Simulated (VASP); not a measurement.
# PbF2 (Fm-3m) in VASP: further runs, part 2 of 2

VASP 6.6.1. Earlier steps stand in the parts before.

## 3. Single point, PBE

File INCAR:

```
SYSTEM = PbF2
  PREC = Accurate
  ENCUT = 600
  EDIFF = 1E-6
  ISMEAR = 1
  SIGMA = 0.025
  LREAL = .FALSE.
  LASPH = .TRUE.
  NELM = 120
  ALGO = Normal
  ISIF = 2
  LWAVE = .FALSE.
  LCHARG = .TRUE.
  GGA = PE
  LELF = .TRUE.
  LVHAR = .TRUE.
  NBANDS = 21
  GGA_COMPAT = .FALSE.
```

File KPOINTS:

```
regular mesh
0
G
  8 8 8
  0 0 0
```

File POSCAR:

```
PbF2
1.0
    0.0000000000      2.9698479669      2.9698479669
    2.9698479669      0.0000000000      2.9698479669
    2.9698479669      2.9698479669      0.0000000000
Pb F
1 2
Direct
    0.0000000000      0.0000000000      0.0000000000
    0.2500000000      0.2500000000      0.2500000000
    0.7500000000      0.7500000000      0.7500000000
```

Potentials or basis: VASP PAW PBE potentials, release 64 (Pb_d, F).

Started as:

```console
cat potpaw_PBE.64/Pb_d/POTCAR potpaw_PBE.64/F/POTCAR > POTCAR
mpirun -np 1 vasp_std > vasp.out
```

OUTCAR:

```text
SYSTEM = PbF2
   PREC = Accurate
   ENCUT = 600
   EDIFF = 1E-6
   ISMEAR = 1
   LREAL = .FALSE.
   LASPH = .TRUE.
   NELM = 120
   ISIF = 2
   GGA = PE

 ion  position               nearest neighbor table
   1  0.000  0.000  0.000-   2 2.57   3 2.57   3 2.57   3 2.57   3 2.57   2 2.57   2 2.57   2 2.57

   2  0.250  0.250  0.250-   1 2.57   1 2.57   1 2.57   1 2.57
   3  0.750  0.750  0.750-   1 2.57   1 2.57   1 2.57   1 2.57

  LATTYP: Found a face centered cubic cell.
 ALAT       =     5.9396959338

[... 769 lines left out ...]

  FORCE on cell =-STRESS in cart. coord.  units (eV):
  Direction    XX          YY          ZZ          XY          YZ          ZX
  --------------------------------------------------------------------------------------
  -------------------------------------------------------------------------------------
  Total        0.6332060      0.6332060      0.6332060     -0.0000000      0.0000000     -0.0000000
  in kB       19.3652427     19.3652427     19.3652427     -0.0000000      0.0000000     -0.0000000
  external PRESSURE =      19.3652427 kB  Pullay stress =       0.0000000 kB

 VOLUME and BASIS-vectors are now :
 -----------------------------------------------------------------------------
  energy-cutoff  :      600.00
  volume of cell :       52.39
      direct lattice vectors                 reciprocal lattice vectors
     0.000000000  2.969847967  2.969847967    -0.168358787  0.168358787  0.168358787
     2.969847967  0.000000000  2.969847967     0.168358787 -0.168358787  0.168358787
     2.969847967  2.969847967  0.000000000     0.168358787  0.168358787 -0.168358787

 POSITION                                       TOTAL-FORCE (eV/Angst)
 -----------------------------------------------------------------------------------
      0.00000      0.00000      0.00000         0.000000     -0.000000      0.000000
      1.48492      1.48492      1.48492         0.000000      0.000000      0.000000
      4.45477      4.45477      4.45477        -0.000000     -0.000000     -0.000000
 -----------------------------------------------------------------------------------
    total drift:                                0.000000      0.000000      0.000000

  FREE ENERGIE OF THE ION-ELECTRON SYSTEM (eV)
  ---------------------------------------------------
  free  energy   TOTEN  =       -14.3424774681 eV

  energy  without entropy=      -14.3432152862  energy(sigma->0) =      -14.34272341
```

OSZICAR:

```text
N       E                     dE             d eps       ncg     rms          rms(c)
DAV:   1     0.330344544884E+03    0.33034E+03   -0.15916E+04  1218   0.171E+03
DAV:   2     0.167639053461E+02   -0.31358E+03   -0.29354E+03  1281   0.458E+02
DAV:   3    -0.152619908978E+02   -0.32026E+02   -0.31562E+02  1433   0.152E+02
DAV:   4    -0.162551953155E+02   -0.99320E+00   -0.99256E+00  1391   0.276E+01
DAV:   5    -0.162871210679E+02   -0.31926E-01   -0.31922E-01  1584   0.529E+00    0.801E+00
DAV:   6    -0.143505724944E+02    0.19365E+01   -0.87692E+00  1657   0.232E+01    0.268E+00
DAV:   7    -0.143480160922E+02    0.25564E-02   -0.45943E-01  1278   0.413E+00    0.157E+00
DAV:   8    -0.143448795029E+02    0.31366E-02   -0.10627E-01  1283   0.358E+00    0.559E-01
DAV:   9    -0.143413207925E+02    0.35587E-02   -0.20902E-02  1641   0.108E+00    0.105E-01
DAV:  10    -0.143424899442E+02   -0.11692E-02   -0.16552E-03  1263   0.356E-01    0.353E-02
DAV:  11    -0.143424677128E+02    0.22231E-04   -0.14336E-04  1407   0.104E-01    0.100E-02
DAV:  12    -0.143424793289E+02   -0.11616E-04   -0.33892E-05  1319   0.484E-02    0.103E-02
DAV:  13    -0.143424774205E+02    0.19084E-05   -0.12047E-05  1632   0.329E-02    0.125E-03
DAV:  14    -0.143424774681E+02   -0.47636E-07   -0.54749E-07   993   0.560E-03
   1 F= -.14342477E+02 E0= -.14342723E+02  d E =0.737818E-03
```

Run time: 36 s. Hardware: 1 thread of Intel Xeon (Emerald Rapids), shared host; peak memory 0.22 GiB.

Results:

```yaml
Free_energy: -14.3425 eV
Pressure: 1.9 GPa
Band_gap_on_the_k_mesh: 4.42 eV (least direct gap 4.56 eV)
```

Levels at points of the mesh, in eV from the valence-band top:
```csv
k point,band 12,band 13,band 14,band 15,band 16,band 17
"(0.00, 0.00, 0.00)",-1.94,-1.94,-1.94,6.77,6.77,6.77
"(0.50, 0.00, 0.00)",-2.11,-2.11,-0.03,5.03,7.65,7.65
"(0.50, 0.50, 0.00)",-1.52,-1.52,-0.15,4.42,7.88,7.88
```

Caveat: spin-orbit coupling is left out, which moves the levels of the heavy elements. A k mesh can miss the band edges.

## 4. Single point, PBE

File INCAR:

```
ALGO = Normal
EDIFF = 1E-6
ENCUT = 600
GGA = PE
GGA_COMPAT = F
ISIF = 2
ISMEAR = 0
LASPH = T
LCHARG = T
LELF = T
LREAL = F
LVHAR = T
LWAVE = F
NBANDS = 21
NELM = 120
PREC = Accurate
SIGMA = 0.05
```

File KPOINTS:

```
k-points
0
Gamma
  8 8 8
```

POSCAR is that of step 3.

Started as:

```console
cat potpaw_PBE.64/Pb_d/POTCAR potpaw_PBE.64/F/POTCAR > POTCAR
mpirun -np 1 vasp_std > vasp.out
```

It took 34 s on 1 thread of Intel Xeon (Emerald Rapids), shared host; peak memory 0.22 GiB.

Results (log left out):

* Free energy: -14.3426 eV
* Pressure: 1.9 GPa
* Band gap on the k mesh: 4.42 eV (least direct gap 4.56 eV)

Levels at points of the mesh, in eV from the valence-band top:
| k point | band 12 | band 13 | band 14 | band 15 | band 16 | band 17 |
| --- | --- | --- | --- | --- | --- | --- |
| (0.00, 0.00, 0.00) | -1.94 | -1.94 | -1.94 | 6.77 | 6.77 | 6.77 |
| (0.50, 0.00, 0.00) | -2.11 | -2.11 | -0.03 | 5.03 | 7.65 | 7.65 |
| (0.50, 0.50, 0.00) | -1.52 | -1.52 | -0.15 | 4.42 | 7.88 | 7.88 |

Caveat: spin-orbit coupling is left out, which moves the levels of the heavy elements. A k mesh can miss the band edges.

## 5. The runs side by side

| level | smearing | gap on the mesh (eV) | pressure (GPa) |
| --- | --- | --- | --- |
| revPBE+D4 | gaussian 0.05 eV | 4.52 | 8.7 |
| PBE | methfessel-paxton 0.025 eV | 4.42 | 1.9 |
| PBE | gaussian 0.05 eV | 4.42 | 1.9 |

Alike in all rows: task single point; potentials or basis VASP PAW PBE potentials, release 64 (Pb_d, F); no spin polarisation; cell as given; k mesh 8 × 8 × 8; cutoff (eV) 600.

On the cell as given the gap runs from 4.42 eV (PBE) to 4.52 eV (revPBE+D4). The pressure there spans 1.9 GPa (PBE) to 8.7 GPa (revPBE+D4); a positive pressure means that this level wants a larger cell, a negative one a smaller.

Caveats: spin-orbit coupling is left out, which moves the levels of the heavy elements; the cell stands under pressure (at least some runs); the PAW data sets were made with another functional, which shifts forces and pressure a little (at least some runs).

Total energies depend on the potentials used, so only differences within one code and one set of settings carry meaning.
